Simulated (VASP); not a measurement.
A run of VASP 6.6.1:

Contents of POSCAR:

```
BAs
1.0
    3.3751406870      0.0000000000      0.0000000000
   -1.6875703435      2.9229575763      0.0000000000
    0.0000000000      0.0000000000     16.0000000000
B As
1 1
Direct
    0.3333333333      0.6666666667      0.5000000000
    0.6666666667      0.3333333333      0.5000000000
```

INCAR.step1

```
SYSTEM = BAs
PREC     = Accurate       ! precision mode
ENCUT    = 460            ! plane-wave cutoff, eV
ISMEAR   = 0              ! smearing method
SIGMA    = 0.03           ! smearing width, eV
LREAL    = .FALSE.        ! projectors in reciprocal space
LASPH    = .TRUE.         ! aspherical terms in the spheres
NELM     = 120            ! most SCF steps
LDIPOL   = .TRUE.       
IDIPOL   = 3            
DIPOL    = 0.5 0.5 0.500
NBANDS   = 11             ! bands
GGA      = PE             ! functional
ALGO     = Normal         ! electronic algorithm
EDIFF    = 1E-5           ! SCF threshold, eV
LWAVE    = .TRUE.         ! write WAVECAR
LCHARG   = .FALSE.        ! write CHGCAR
GGA_COMPAT= .FALSE.      
NELMDL   = -8
```

Contents of INCAR.step2:

```
SYSTEM = BAs
PREC     = Accurate       ! precision mode
ENCUT    = 460            ! plane-wave cutoff, eV
EDIFF    = 1E-6           ! SCF threshold, eV
ISMEAR   = 0              ! smearing method
SIGMA    = 0.03           ! smearing width, eV
LREAL    = .FALSE.        ! projectors in reciprocal space
LASPH    = .TRUE.         ! aspherical terms in the spheres
NELM     = 120            ! most SCF steps
ALGO     = Normal         ! electronic algorithm
ISIF     = 2              ! what is computed and relaxed
LWAVE    = .FALSE.        ! write WAVECAR
LCHARG   = .TRUE.         ! write CHGCAR
LDIPOL   = .TRUE.       
IDIPOL   = 3            
DIPOL    = 0.5 0.5 0.500
METAGGA  = R2SCAN         ! meta-GGA
LMIXTAU  = .TRUE.       
LELF     = .TRUE.         ! ELF
LVHAR    = .TRUE.       
LVACPOTAV= .TRUE.       
NBANDS   = 11             ! bands
ISTART   = 1            
GGA_COMPAT= .FALSE.
```

The input KPOINTS:

```
Automatic mesh
0
G
  12 12 1
  0 0 0
```

Potentials or basis: VASP PAW PBE potentials, release 64 (B, As).

Launch:

```bash
$ cat potpaw_PBE.64/B/POTCAR potpaw_PBE.64/As/POTCAR > POTCAR
$ cp INCAR.step1 INCAR
$ mpirun -np 1 vasp_std > vasp.out
$ cp INCAR.step2 INCAR
$ mpirun -np 1 vasp_std > vasp.out
```

Hardware: 1 thread of Intel Xeon 8259CL, on a shared host.

Q: How long does it take, and how much memory?

A: It took 94 s on 1 thread of Intel Xeon 8259CL, on a shared host, peak memory 0.27 GiB. Counts: k points 19.
